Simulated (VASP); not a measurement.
# K7Ta8O24 (a cell with a defect) in VASP: single point with PBEsol

Aim: the single point of K7Ta8O24 (a cell with a defect) with PBEsol.

Everything below comes from runs of VASP 6.6.1. Logs are shortened: lines on timing, memory, paths and dates and some standing lists are left out, and cuts for length are marked.

### 1 The cell of the first run

The cell holds a defect, 39 atoms: a = 7.971 Å, b = 7.971 Å, c = 7.971 Å, α = 90.00°, β = 90.00°, γ = 90.00°.

### 2 Single point, PBEsol

INCAR reads:

```
SYSTEM = K7Ta8O24
ALGO = Normal ; EDIFF = 1E-6
ENCUT = 520 ; GGA = PS
GGA_COMPAT = .False. ; ISIF = 2
ISMEAR = -1 ; LASPH = .True.
LCHARG = .True. ; LELF = .True.
LREAL = Auto ; LVHAR = .True.
LWAVE = .False. ; NBANDS = 172
NELECT = 296.0 ; NELM = 120
PREC = Accurate ; SIGMA = 0.05
```

KPOINTS reads:

```
k-points
0
Gamma
  1 1 1
  0 0 0
```

POSCAR reads:

```
K7Ta8O24
1.0
    7.9708780000      0.0000000000      0.0000000000
    0.0000000000      7.9708780000      0.0000000000
    0.0000000000      0.0000000000      7.9708780000
K Ta O
7 8 24
Direct
    0.0082560000      0.9956120000      0.9994600000
    0.0090360000      0.9955470000      0.4996710000
    0.0064020000      0.4981060000      0.9987210000
    0.0076560000      0.4975660000      0.4989450000
    0.5078080000      0.0031570000      0.9995170000
    0.5092410000      0.0039340000      0.4990130000
    0.5086560000      0.5017480000      0.0008970000
    0.2691140000      0.2619910000      0.2430190000
    0.2695700000      0.2619650000      0.7380200000
    0.2700310000      0.7557150000      0.2602800000
    0.2703200000      0.7573400000      0.7554160000
    0.7667940000      0.2414420000      0.2426330000
    0.7663110000      0.2427100000      0.7382800000
    0.7637680000      0.7373180000      0.2619720000
    0.7645860000      0.7374940000      0.7567160000
    0.2506500000      0.2245690000      0.0088790000
    0.2492010000      0.2205110000      0.5062050000
    0.2506420000      0.7228750000      0.9898240000
    0.2473680000      0.7232810000      0.4926210000
    0.7520520000      0.2777620000      0.0090010000
    0.7515280000      0.2769940000      0.5065320000
    0.7524930000      0.7762290000      0.9907850000
    0.7546120000      0.7820600000      0.4932760000
    0.9983360000      0.2468190000      0.2782990000
    0.9981150000      0.2463190000      0.7749650000
    0.9953200000      0.7484090000      0.2238580000
    0.9961860000      0.7489320000      0.7221890000
    0.4981240000      0.2502450000      0.2761040000
    0.4977450000      0.2496470000      0.7802730000
    0.4996420000      0.7553690000      0.2190080000
    0.4999860000      0.7548590000      0.7211060000
    0.2299190000      0.9889400000      0.2503610000
    0.2305990000      0.9908880000      0.7524210000
    0.2252530000      0.4938920000      0.2429840000
    0.2253660000      0.4923500000      0.7493970000
    0.7272470000      0.0088780000      0.2469450000
    0.7268660000      0.0101860000      0.7493960000
    0.7271860000      0.5064320000      0.2525620000
    0.7284780000      0.5057870000      0.7562780000
```

Potentials or basis: VASP PAW PBE potentials, release 64 (K_sv, Ta_pv, O).

The run is started by

```console
$ cat potpaw_PBE.64/K_sv/POTCAR potpaw_PBE.64/Ta_pv/POTCAR potpaw_PBE.64/O/POTCAR > POTCAR
$ mpirun -np 1 vasp_gam > vasp.out
```

OUTCAR:

```text
SYSTEM = K7Ta8O24
   EDIFF = 1E-6
   ENCUT = 520
   GGA = PS
   ISIF = 2
   ISMEAR = -1
   LASPH = .True.
   LREAL = Auto
   NELECT = 296.0
   NELM = 120
   PREC = Accurate

 ion  position               nearest neighbor table
   1  0.008  0.996  0.999-  33 2.65  16 2.66  26 2.66  32 2.67  25 2.68  22 2.69  12 3.36  15 3.43
                            11 3.43  13 3.45  10 3.51  14 3.52   8 3.55   9 3.63
   2  0.009  0.996  0.500-  17 2.62  23 2.65  27 2.65  32 2.66  24 2.67  33 2.68  19 2.88  13 3.35
                            10 3.41  14 3.41  12 3.43  11 3.48  15 3.50   9 3.53   8 3.60
   3  0.006  0.498  0.999-  34 2.61  35 2.65  18 2.65  20 2.68  26 2.68  25 2.69  15 3.33  12 3.41
                             8 3.42  14 3.43  13 3.48   9 3.50  11 3.53  10 3.60
   4  0.008  0.498  0.499-  19 2.62  35 2.65  24 2.66  34 2.68  27 2.68  21 2.69  14 3.32  13 3.39
                             9 3.39  15 3.41  12 3.47   8 3.47  10 3.50  11 3.58
   5  0.508  0.003  1.000-  29 2.63  36 2.64  30 2.64  37 2.65  22 2.66  16 2.71  11 3.35  12 3.41
                             8 3.41  10 3.44   9 3.49  13 3.50  15 3.52  14 3.61
   6  0.509  0.004  0.499-  23 2.64  37 2.64  28 2.65  36 2.66  31 2.66  17 2.70  10 3.34  13 3.39
                             9 3.39  11 3.42  12 3.46   8 3.47  14 3.49  15 3.59
   7  0.509  0.502  0.001-  39 2.62  20 2.64  38 2.66  30 2.67  29 2.67  18 2.71   8 3.32  15 3.39
                            11 3.40   9 3.42  10 3.46  14 3.46  12 3.50  13 3.59
   8  0.269  0.262  0.243-  28 1.85  34 1.88  16 1.90  17 2.13  24 2.18  32 2.20   7 3.32   5 3.41
                             3 3.42   4 3.47   6 3.47   1 3.55   2 3.60
   9  0.270  0.262  0.738-  29 1.85  35 1.87  17 1.88  16 2.18  33 2.19  25 2.19   6 3.39   4 3.39
                             7 3.42   5 3.49   3 3.50   2 3.53   1 3.63
  10  0.270  0.756  0.260-  30 1.86  19 1.88  32 1.89  34 2.12  18 2.18  26 2.21   6 3.34   2 3.41
                             5 3.44   7 3.46   4 3.50   1 3.51   3 3.60
  11  0.270  0.757  0.755-  31 1.85  33 1.89  18 1.90  19 2.12  35 2.14  27 2.20   5 3.35   7 3.40
[... 19 lines left out ...]
  26  0.995  0.748  0.224-  14 1.87  10 2.21   1 2.66   3 2.68
  27  0.996  0.749  0.722-  15 1.87  11 2.20   2 2.65   4 2.68
  28  0.498  0.250  0.276-   8 1.85  12 2.16   6 2.65
  29  0.498  0.250  0.780-   9 1.85  13 2.17   5 2.63   7 2.67
  30  0.500  0.755  0.219-  10 1.86  14 2.14   5 2.64   7 2.67
  31  0.500  0.755  0.721-  11 1.85  15 2.13   6 2.66
  32  0.230  0.989  0.250-  10 1.89   8 2.20   2 2.66   1 2.67
  33  0.231  0.991  0.752-  11 1.89   9 2.19   1 2.65   2 2.68
  34  0.225  0.494  0.243-   8 1.88  10 2.12   3 2.61   4 2.68
  35  0.225  0.492  0.749-   9 1.87  11 2.14   3 2.65   4 2.65
  36  0.727  0.009  0.247-  12 1.88  14 2.19   5 2.64   6 2.66
  37  0.727  0.010  0.749-  13 1.88  15 2.20   6 2.64   5 2.65
  38  0.727  0.506  0.253-  14 1.86  12 2.14   7 2.66
  39  0.728  0.506  0.756-  15 1.87  13 2.12   7 2.62

  LATTYP: Found a simple cubic cell.
 ALAT       =     7.9708780000

  Lattice vectors:

 A1 = (   7.9708780000,   0.0000000000,   0.0000000000)
 A2 = (   0.0000000000,   7.9708780000,   0.0000000000)
 A3 = (   0.0000000000,   0.0000000000,   7.9708780000)

Analysis of symmetry for initial positions (statically):
=====================================================================
 Subroutine PRICEL returns:
 Original cell was already a primitive cell.

 Routine SETGRP: Setting up the symmetry group for a
 simple cubic supercell.

 Subroutine GETGRP returns: Found  1 space group operations
 (whereof  1 operations were pure point group operations)
 out of a pool of 48 trial point group operations.

The static configuration has the point symmetry C_1 .

Analysis of symmetry for dynamics (positions and initial velocities):
=====================================================================
 Subroutine PRICEL returns:
 Original cell was already a primitive cell.

 Routine SETGRP: Setting up the symmetry group for a
 simple cubic supercell.

 Subroutine GETGRP returns: Found  1 space group operations
 (whereof  1 operations were pure point group operations)
 out of a pool of 48 trial point group operations.

The dynamic configuration has the point symmetry C_1 .

 Subroutine INISYM returns: Found  1 space group operations
 (whereof  1 operations are pure point group operations),
 and found     1 'primitive' translations

----------------------------------------------------------------------------------------

                                     Primitive cell

  volume of cell :     506.4289

  direct lattice vectors                    reciprocal lattice vectors
     7.970878000  0.000000000  0.000000000     0.125456694  0.000000000  0.000000000
     0.000000000  7.970878000  0.000000000     0.000000000  0.125456694  0.000000000
     0.000000000  0.000000000  7.970878000     0.000000000  0.000000000  0.125456694

  length of vectors
     7.970878000  7.970878000  7.970878000     0.125456694  0.125456694  0.125456694

  position of ions in fractional coordinates (direct lattice)
     0.008256000  0.995612000  0.999460000
     0.009036000  0.995547000  0.499671000
     0.006402000  0.498106000  0.998721000
     0.007656000  0.497566000  0.498945000
     0.507808000  0.003157000  0.999517000
     0.509241000  0.003934000  0.499013000
[... 31 lines left out ...]
     0.727186000  0.506432000  0.252562000
     0.728478000  0.505787000  0.756278000

  ion indices of the primitive-cell ions
   primitive index   ion index
                 1           1
                 2           2
                 3           3
                 4           4
                 5           5
                 6           6
[... 31 lines left out ...]
                38          38
                39          39

----------------------------------------------------------------------------------------

 KPOINTS: k-points

Automatic generation of k-mesh.
 Grid dimensions read from file:
 generate k-points for:    1    1    1

 Generating k-lattice:

  Cartesian coordinates                     Fractional coordinates (reciprocal lattice)
     0.125456694  0.000000000  0.000000000     1.000000000  0.000000000  0.000000000
     0.000000000  0.125456694  0.000000000     0.000000000  1.000000000  0.000000000
     0.000000000  0.000000000  0.125456694     0.000000000  0.000000000  1.000000000

  Length of vectors
     0.125456694  0.125456694  0.125456694

  Shift w.r.t. Gamma in fractional coordinates (k-lattice)
     0.000000000  0.000000000  0.000000000

 Subroutine IBZKPT returns following result:
 ===========================================

 Found      1 irreducible k-points:

 Following reciprocal coordinates:
            Coordinates               Weight
  0.000000  0.000000  0.000000      1.000000
   k-points           NKPTS =      1   k-points in BZ     NKDIM =      1   number of bands    NBANDS=    172
   number of dos      NEDOS =    301   number of ions     NIONS =     39
   total plane-waves  NPLWV = 216000
   dimension x,y,z NGX =    60 NGY =   60 NGZ =   60
   dimension x,y,z NGXF=   120 NGYF=  120 NGZF=  120
   ions per type =               7   8  24
   NGX,Y,Z   is equivalent  to a cutoff of  12.51, 12.51, 12.51 a.u.
   NGXF,Y,Z  is equivalent  to a cutoff of  25.03, 25.03, 25.03 a.u.
 SYSTEM =  K7Ta8O24
   PREC   = accura    normal or accurate (medium, high low for compatibility)
   ISTART =      0    job   : 0-new  1-cont  2-samecut
   ICHARG =      2    charge: 1-file 2-atom 10-const
   ISPIN  =      1    spin polarized calculation?
   LNONCOLLINEAR =      F non collinear calculations
   LSORBIT =      F    spin-orbit coupling
   LASPH  =      T    aspherical Exc in radial PAW
   ENCUT  =  520.0 eV  38.22 Ry    6.18 a.u.  14.82 14.82 14.82*2*pi/ulx,y,z
   NELM   =    120;   NELMIN=  2; NELMDL= -5     # of ELM steps
   EDIFF  = 0.1E-05   stopping-criterion for ELM
   LREAL  =      T    real-space projection
   EDIFFG = 0.1E-04   stopping-criterion for IOM
   NSW    =      0    number of steps for IOM
[... 5 lines left out ...]
   TEBEG  =    0.0;   TEEND  =   0.0 temperature during run
   PSTRESS=    0.0 pullay stress
   NELECT =     296.0000    total number of electrons
   NUPDOWN=      -1.0000    fix difference up-down
   EMIN   =  10.00;   EMAX   =-10.00  energy-range for DOS
   EFERMI =   0.00;   METHOD = LEGACY
   ISMEAR =    -1;   SIGMA  =   0.05  broadening in eV -4-tet -1-fermi 0-gaus
   EFERMI_NEDOS =   21; number of points for ismear=-14 and -15
   IALGO  =     38    algorithm
   IMIX   =      4    mixing-type and parameters
     AMIX     =   0.40;   BMIX     =  1.00
     AMIX_MAG =   1.60;   BMIX_MAG =  1.00
  volume/ion in A,a.u.               =      12.99        87.63
  Fermi-wavevector in a.u.,A,eV,Ry     =   1.368777  2.586613 25.491187  1.873549
  Thomas-Fermi vector in A             =   2.494711
   LORBIT       =      0    0 simple, 1 ext, 2 COOP (PROOUT), +10 PAW based schemes
   GGA     = PS    functional components
   LHFCALC =     F    Hartree Fock is set to
   AEXX    =    0.0000 exact exchange contribution
   IVDW    =     0    specifies the selected vdW correction
   LEPSILON=     F    determine dielectric tensor
   LRPA    =     F    only Hartree local field effects (RPA)
 non-spin polarized calculation
  energy-cutoff  :      520.00
  volume of cell :      506.43
 maximum number of plane-waves:      6807
 NGX is ok and might be reduce to    60

 number of electron     295.9999977 magnetization

 Free energy of the ion-electron system (eV)
  ---------------------------------------------------
  ext. energy  EPLUGINS =         0.00000000
  ---------------------------------------------------
  free energy    TOTEN  =      -332.63831458 eV

  energy without entropy =     -332.63831458  energy(sigma->0) =     -332.63831458

 E-fermi :   2.6242     XC(G=0): -10.9351

 val. band max:        1.3953232011   @ k =   0.0000   0.0000   0.0000
 cond. band min:       4.7974101482   @ k =   0.0000   0.0000   0.0000
 fundamental gap:      3.4020869470
 Fermi energy:         2.6241559323

 k-point     1 :       0.0000    0.0000    0.0000
  band No.  band energies     occupation
      1     -32.6456      2.00000
      2     -32.6332      2.00000
      3     -32.6300      2.00000
      4     -32.6212      2.00000
      5     -32.5910      2.00000
      6     -32.5861      2.00000
[... 152 lines left out ...]
    159       6.4993      0.00000
    160       6.5647      0.00000
 [bands above 160 left out]

------------------------ aborting loop because EDIFF is reached ----------------------------------------

  FORCE on cell =-STRESS in cart. coord.  units (eV):
  Direction    XX          YY          ZZ          XY          YZ          ZX
  --------------------------------------------------------------------------------------
  -------------------------------------------------------------------------------------
  Total       18.0282898     10.6562643      8.4145107     -0.0101093     -0.2283324      0.1019804
  in kB       57.0356803     33.7129751     26.6207914     -0.0319824     -0.7223699      0.3226331
  external PRESSURE =      39.1231490 kB  Pullay stress =       0.0000000 kB

 VOLUME and BASIS-vectors are now :
 -----------------------------------------------------------------------------
  energy-cutoff  :      520.00
  volume of cell :      506.43
      direct lattice vectors                 reciprocal lattice vectors
     7.970878000  0.000000000  0.000000000     0.125456694  0.000000000  0.000000000
     0.000000000  7.970878000  0.000000000     0.000000000  0.125456694  0.000000000
     0.000000000  0.000000000  7.970878000     0.000000000  0.000000000  0.125456694

 POSITION                                       TOTAL-FORCE (eV/Angst)
 -----------------------------------------------------------------------------------
      0.06581      7.93590      7.96657        -0.004530      0.001782     -0.001909
      0.07202      7.93538      3.98282        -0.005104      0.006749      0.002541
      0.05103      3.97034      7.96068        -0.005585     -0.002161     -0.004092
      0.06103      3.96604      3.97703        -0.013128     -0.006589     -0.001181
      4.04768      0.02516      7.96703        -0.015073      0.005510     -0.005320
      4.05910      0.03136      3.97757        -0.009637      0.005211      0.002328
[... 31 lines left out ...]
      5.79631      4.03671      2.01314        -0.014029     -0.141493      0.002191
      5.80661      4.03157      6.02820        -0.016746     -0.127672     -0.004503
 -----------------------------------------------------------------------------------
    total drift:                               -0.009846     -0.010993      0.003259

  FREE ENERGIE OF THE ION-ELECTRON SYSTEM (eV)
  ---------------------------------------------------
  free  energy   TOTEN  =      -332.6383145784 eV

  energy  without entropy=     -332.6383145783  energy(sigma->0) =     -332.63831458
```

Wall time 4.9 min (1 thread of Intel Xeon (Emerald Rapids), shared host); peak memory 0.48 GiB.

Results:

| Property | Result |
| --- | --- |
| Free energy | -332.6383 eV |
| Largest force | 0.210 eV/Å |

Forces in eV/Å, atoms in the order of the input:
```
K   -0.005  0.002 -0.002
K   -0.005  0.007  0.003
K   -0.006 -0.002 -0.004
K   -0.013 -0.007 -0.001
K   -0.015  0.006 -0.005
K   -0.010  0.005  0.002
K   -0.011  0.001 -0.001
Ta  -0.134 -0.123  0.105
Ta  -0.121 -0.115  0.090
Ta  -0.114 -0.112 -0.102
Ta  -0.121 -0.120 -0.098
Ta  -0.115  0.100  0.106
Ta  -0.114  0.094  0.101
Ta  -0.107  0.108 -0.096
Ta  -0.119  0.104 -0.095
O   -0.006 -0.003 -0.124
O   -0.008 -0.004 -0.125
O   -0.015 -0.008  0.127
O    0.002 -0.014  0.120
O   -0.004  0.016 -0.121
O   -0.011  0.023 -0.139
O   -0.003  0.022  0.127
O   -0.003  0.023  0.116
O    0.132 -0.001  0.013
O    0.136 -0.002  0.017
O    0.135  0.000 -0.012
O    0.141  0.001 -0.017
O    0.165  0.007  0.018
O    0.167 -0.001  0.021
O    0.145  0.002 -0.015
O    0.157 -0.006 -0.022
O   -0.013  0.143  0.003
O   -0.016  0.132  0.002
O   -0.019  0.115  0.000
O   -0.021  0.138 -0.003
O   -0.011 -0.127  0.001
O   -0.009 -0.136  0.012
O   -0.014 -0.141  0.002
O   -0.017 -0.128 -0.005
```

Caveat: the k points lie up to 0.79 Å⁻¹ apart; the cell carries a net charge on a neutralising background, which shifts energy and pressure; the cell is charged against a uniform background, so pressure and absolute levels hang on convention; the PAW data sets were made with another functional, which shifts forces and pressure a little; spin-orbit coupling is left out, which moves the levels of the heavy elements.
